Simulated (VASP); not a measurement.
# TlBr (Pm-3m) in VASP: elastic constants with PBE+D3(BJ)

Aim: the elastic constants of TlBr with PBE+D3(BJ).

Program: VASP 6.6.1. These are calculated values, not measurements. Logs are shortened: lines on timing, memory, paths and dates and some standing lists are left out, and cuts for length are marked.

## (1) The cell of the first run

The structure is cubic, space group Pm-3m (No. 221). The conventional cell has a = 3.980 Å, b = 3.980 Å, c = 3.980 Å, α = 90.00°, β = 90.00°, γ = 90.00°. Tl (site symmetry m-3m) has 8 Br at 3.45 Å and 6 Tl at 3.98 Å within 4.5 Å. Within 4.5 Å of Br (site symmetry m-3m) lie 8 Tl at 3.45 Å and 6 Br at 3.98 Å.

## (2) Elastic constants, PBE+D3(BJ)

Contents of INCAR:

```
SYSTEM = TlBr
ALGO = Normal
EDIFF = 1E-8
ENCUT = 500
GGA = PE
GGA_COMPAT = .False.
IBRION = 6
ISIF = 3
ISMEAR = 0
IVDW = 12
LASPH = .True.
LCHARG = .False.
LREAL = .False.
LWAVE = .False.
NELM = 120
NFREE = 2
NSW = 1
POTIM = 0.015
PREC = Accurate
SIGMA = 0.01
```

Contents of KPOINTS:

```
k-points
0
Gamma
  8 8 8
  0 0 0
```

Contents of POSCAR:

```
TlBr
1.0
    3.9800000000      0.0000000000      0.0000000000
    0.0000000000      3.9800000000      0.0000000000
    0.0000000000      0.0000000000      3.9800000000
Tl Br
1 1
Direct
    0.0000000000      0.0000000000      0.0000000000
    0.5000000000      0.5000000000      0.5000000000
```

Potentials or basis: VASP PAW PBE potentials, release 64 (Tl_d, Br).

Launch:

```
cat potpaw_PBE.64/Tl_d/POTCAR potpaw_PBE.64/Br/POTCAR > POTCAR
mpirun -np 1 vasp_std > vasp.out
```

OUTCAR:

```text
SYSTEM = TlBr
   EDIFF = 1E-8
   ENCUT = 500
   GGA = PE
   IBRION = 6
   ISIF = 3
   ISMEAR = 0
   IVDW = 12
   LASPH = .True.
   LREAL = .False.
   NELM = 120
   NFREE = 2
   NSW = 1
   POTIM = 0.015
   PREC = Accurate
 IVDW          = 12

 ion  position               nearest neighbor table
   1  0.000  0.000  0.000-   2 3.45   2 3.45   2 3.45   2 3.45   2 3.45   2 3.45   2 3.45   2 3.45

   2  0.500  0.500  0.500-   1 3.45   1 3.45   1 3.45   1 3.45   1 3.45   1 3.45   1 3.45   1 3.45

  LATTYP: Found a simple cubic cell.
 ALAT       =     3.9800000000

  Lattice vectors:

 A1 = (   3.9800000000,   0.0000000000,   0.0000000000)
 A2 = (   0.0000000000,   3.9800000000,   0.0000000000)
 A3 = (   0.0000000000,   0.0000000000,   3.9800000000)

Analysis of symmetry for initial positions (statically):
=====================================================================
 Subroutine PRICEL returns:
 Original cell was already a primitive cell.

 Routine SETGRP: Setting up the symmetry group for a
 simple cubic supercell.

 Subroutine GETGRP returns: Found 48 space group operations
 (whereof 48 operations were pure point group operations)
 out of a pool of 48 trial point group operations.

The static configuration has the point symmetry O_h .

Analysis of symmetry for dynamics (positions and initial velocities):
=====================================================================
 Subroutine PRICEL returns:
 Original cell was already a primitive cell.

 Routine SETGRP: Setting up the symmetry group for a
 simple cubic supercell.

 Subroutine GETGRP returns: Found 48 space group operations
 (whereof 48 operations were pure point group operations)
 out of a pool of 48 trial point group operations.

The dynamic configuration has the point symmetry O_h .

 Subroutine INISYM returns: Found 48 space group operations
 (whereof 48 operations are pure point group operations),
 and found     1 'primitive' translations

----------------------------------------------------------------------------------------

                                     Primitive cell

  volume of cell :      63.0448

  direct lattice vectors                    reciprocal lattice vectors
     3.980000000  0.000000000  0.000000000     0.251256281  0.000000000  0.000000000
     0.000000000  3.980000000  0.000000000     0.000000000  0.251256281  0.000000000
     0.000000000  0.000000000  3.980000000     0.000000000  0.000000000  0.251256281

  length of vectors
     3.980000000  3.980000000  3.980000000     0.251256281  0.251256281  0.251256281

  position of ions in fractional coordinates (direct lattice)
     0.000000000  0.000000000  0.000000000
     0.500000000  0.500000000  0.500000000

  ion indices of the primitive-cell ions
   primitive index   ion index
                 1           1
                 2           2

----------------------------------------------------------------------------------------

 KPOINTS: k-points

Automatic generation of k-mesh.
 Grid dimensions read from file:
 generate k-points for:    8    8    8

 Generating k-lattice:

  Cartesian coordinates                     Fractional coordinates (reciprocal lattice)
     0.031407035  0.000000000  0.000000000     0.125000000  0.000000000  0.000000000
     0.000000000  0.031407035  0.000000000     0.000000000  0.125000000  0.000000000
     0.000000000  0.000000000  0.031407035     0.000000000  0.000000000  0.125000000

  Length of vectors
     0.031407035  0.031407035  0.031407035

[... 84 lines left out ...]
 finite differences with symmetry
 non-spin polarized calculation
 Gauss-broadening in eV      SIGMA  =   0.01
  energy-cutoff  :      500.00
  volume of cell :       63.04
 maximum number of plane-waves:      1628
 NGX is ok and might be reduce to    30
   NGX = 15   NGY = 15   NGZ = 15

--------------------------------------- Ionic step        1  -------------------------------------------

 number of electron      20.0000005 magnetization

 Free energy of the ion-electron system (eV)
  ---------------------------------------------------
  ext. energy  EPLUGINS =         0.00000000
  ---------------------------------------------------
  free energy    TOTEN  =        -5.53270102 eV

  energy without entropy =       -5.53270102  energy(sigma->0) =       -5.53270102

------------------------ aborting loop because EDIFF is reached ----------------------------------------

 Edisp (eV)   -0.54797

 E8    (eV) :    -0.2574
[... 105 lines left out ...]
  FREE ENERGIE OF THE ION-ELECTRON SYSTEM (eV)
  ---------------------------------------------------
  free  energy   TOTEN  =        -6.0793528085 eV

  energy  without entropy=       -6.0793528085  energy(sigma->0) =       -6.07935281

[... ionic steps 4 to 14 ...]

--------------------------------------- Ionic step       15  -------------------------------------------

 number of electron      20.0000003 magnetization

------------------------ aborting loop because EDIFF is reached ----------------------------------------
[... 75 lines left out ...]
--------------------------------------- Ionic step       17  -------------------------------------------

 number of electron      20.0000005 magnetization

 Free energy of the ion-electron system (eV)
  ---------------------------------------------------
  ext. energy  EPLUGINS =         0.00000000
  ---------------------------------------------------
  free energy    TOTEN  =        -5.53266849 eV

  energy without entropy =       -5.53266849  energy(sigma->0) =       -5.53266849

 E-fermi :   2.4374     XC(G=0):  -8.9695

 val. band max:        2.3818734056   @ k =   0.0000   0.5000   0.0000
 cond. band min:       4.2439030074   @ k =   0.5000   0.0000   0.0000
 fundamental gap:      1.8620296017
 Fermi energy:         2.4374021150

 k-point     1 :       0.0000    0.0000    0.0000
  band No.  band energies     occupation
      1     -11.3532      2.00000
      2      -7.7218      2.00000
      3      -7.7217      2.00000
      4      -7.5452      2.00000
      5      -7.5452      2.00000
      6      -7.5451      2.00000
      7      -2.2662      2.00000
      8       1.0791      2.00000
      9       1.0791      2.00000
     10       1.0795      2.00000
     11       9.3836      0.00000
     12       9.3976      0.00000
     13       9.6122      0.00000
     14       9.6122      0.00000
[... 377 lines left out ...]
      1     -10.9957      2.00000
      2      -7.6314      2.00000
      3      -7.6104      2.00000
      4      -7.5943      2.00000
      5      -7.5641      2.00000
      6      -7.5112      2.00000
      7      -1.8390      2.00000
      8      -0.2259      2.00000
      9       0.2821      2.00000
     10       1.4188      2.00000
     11       6.5367      0.00000
     12       6.7033      0.00000
     13       8.6194      0.00000
     14      10.9097      0.00000

 [... further k-points ...]

------------------------ aborting loop because EDIFF is reached ----------------------------------------

 Edisp (eV)   -0.54796

 E8    (eV) :    -0.2574
[... 25 lines left out ...]
  FREE ENERGIE OF THE ION-ELECTRON SYSTEM (eV)
  ---------------------------------------------------
  free  energy   TOTEN  =        -6.0806305484 eV

  energy  without entropy=       -6.0806305484  energy(sigma->0) =       -6.08063055

 INTERNAL STRAIN TENSORS FROM STRAINED CELLS
 ============================================

 INTERNAL STRAIN TENSOR FOR ION    1 for displacements in x,y,z  (eV/Angst):
          X           Y           Z          XY          YZ          ZX
  --------------------------------------------------------------------------------
  x     0.00000     0.00000     0.00000     0.00000     0.00000     0.00000
  y     0.00000     0.00000     0.00000     0.00000     0.00000     0.00000
  z     0.00000     0.00000     0.00000     0.00000     0.00000     0.00000

 INTERNAL STRAIN TENSORS FROM DISPLACED ATOMS
 ============================================

 INTERNAL STRAIN TENSOR FOR ION    1 for displacements in x,y,z  (eV/Angst):
          X           Y           Z          XY          YZ          ZX
  --------------------------------------------------------------------------------
  x     0.00000     0.00000     0.00000     0.00000     0.00000     0.00000
  y     0.00000     0.00000     0.00000     0.00000     0.00000     0.00000
  z     0.00000     0.00000     0.00000     0.00000     0.00000     0.00000

 INTERNAL STRAIN TENSOR FOR ION    2 for displacements in x,y,z  (eV/Angst):
          X           Y           Z          XY          YZ          ZX
  --------------------------------------------------------------------------------
  x     0.00000     0.00000     0.00000     0.00000     0.00000     0.00000
  y     0.00000     0.00000     0.00000     0.00000     0.00000     0.00000
  z     0.00000     0.00000     0.00000     0.00000     0.00000     0.00000

 Eigenvectors and eigenvalues of the dynamical matrix
 ----------------------------------------------------

   1 f  =    1.174787 THz     7.381405 2PiTHz   39.186682 cm-1     4.858527 meV
             X         Y         Z           dx          dy          dz
      0.000000  0.000000  0.000000    -0.539354    0.000000   -0.000000
      1.990000  1.990000  1.990000     0.842079   -0.000000    0.000000
[... 21 lines left out ...]
   6 f/i=    0.012781 THz     0.080304 2PiTHz    0.426323 cm-1     0.052857 meV
             X         Y         Z           dx          dy          dz
      0.000000  0.000000  0.000000    -0.842079    0.000000    0.000000
      1.990000  1.990000  1.990000    -0.539354   -0.000000    0.000000

--------------------------------------------------------------------------------------------------------

 ELASTIC MODULI CONTR FROM IONIC RELAXATION (kBar)
 Direction    XX          YY          ZZ          XY          YZ          ZX
 --------------------------------------------------------------------------------
 XX           0.0000      0.0000      0.0000      0.0000      0.0000      0.0000
 YY           0.0000      0.0000      0.0000      0.0000      0.0000      0.0000
 ZZ           0.0000      0.0000      0.0000      0.0000      0.0000      0.0000
 XY           0.0000      0.0000      0.0000      0.0000      0.0000      0.0000
 YZ           0.0000      0.0000      0.0000      0.0000      0.0000      0.0000
 ZX           0.0000      0.0000      0.0000      0.0000      0.0000      0.0000
 --------------------------------------------------------------------------------

 TOTAL ELASTIC MODULI (kBar)
 Direction    XX          YY          ZZ          XY          YZ          ZX
 --------------------------------------------------------------------------------
 XX         276.8043     26.0100     26.0100     -0.0000     -0.0000     -0.0000
 YY          26.0100    276.8043     26.0100      0.0000     -0.0000      0.0000
 ZZ          26.0100     26.0100    276.8043     -0.0000      0.0000     -0.0000
 XY          -0.0000      0.0000     -0.0000     86.7594      0.0000      0.0000
 YZ          -0.0000     -0.0000      0.0000      0.0000     86.7594      0.0000
 ZX          -0.0000      0.0000     -0.0000      0.0000      0.0000     86.7594
 --------------------------------------------------------------------------------
```

It took 5.3 min on 1 thread of AMD EPYC 9R45 (Zen 5), shared host; peak memory 0.34 GiB.

What came out:

- Elastic constants C11, C12, C44: 28, 3, 9 GPa
- Voigt bulk modulus: 11 GPa
- Highest phonon frequency at Γ, LO-TO splitting left out: 39 cm⁻¹
- Dispersion energy per atom: -0.274 eV

Phonon frequencies in cm⁻¹ (negative: imaginary):
```
              q point     frequencies
(0.000, 0.000, 0.000)  0 0 0 39 39 39
```

Elastic tensor in Voigt notation (GPa, in the Cartesian axes of the cell as first typed):
```
28  3  3  0  0  0
 3 28  3  0  0  0
 3  3 28  0  0  0
 0  0  0  9  0  0
 0  0  0  0  9  0
 0  0  0  0  0  9
```

Clamped-ion elastic tensor (GPa):
```
28  3  3  0  0  0
 3 28  3  0  0  0
 3  3 28  0  0  0
 0  0  0  9  0  0
 0  0  0  0  9  0
 0  0  0  0  0  9
```

Pressure term: the cell is under a tension of 0.03 GPa (a pressure of −0.03 GPa), the mean of the first three numbers on the first "in kB" line of OUTCAR. VASP's IBRION = 6 tables leave the pressure out of the nine constants of the upper-left block (C11, C12, …, C33). This is a convention, and it matters only for a stressed cell: the moduli and the test of stability need the slopes of stress against strain, which include it. So 0.03 GPa was taken from those nine, and the others, such as C44, are unchanged. The table in the OUTCAR excerpt is as VASP printed it.

Caveat: spin-orbit coupling is left out, which moves the levels of the heavy elements.
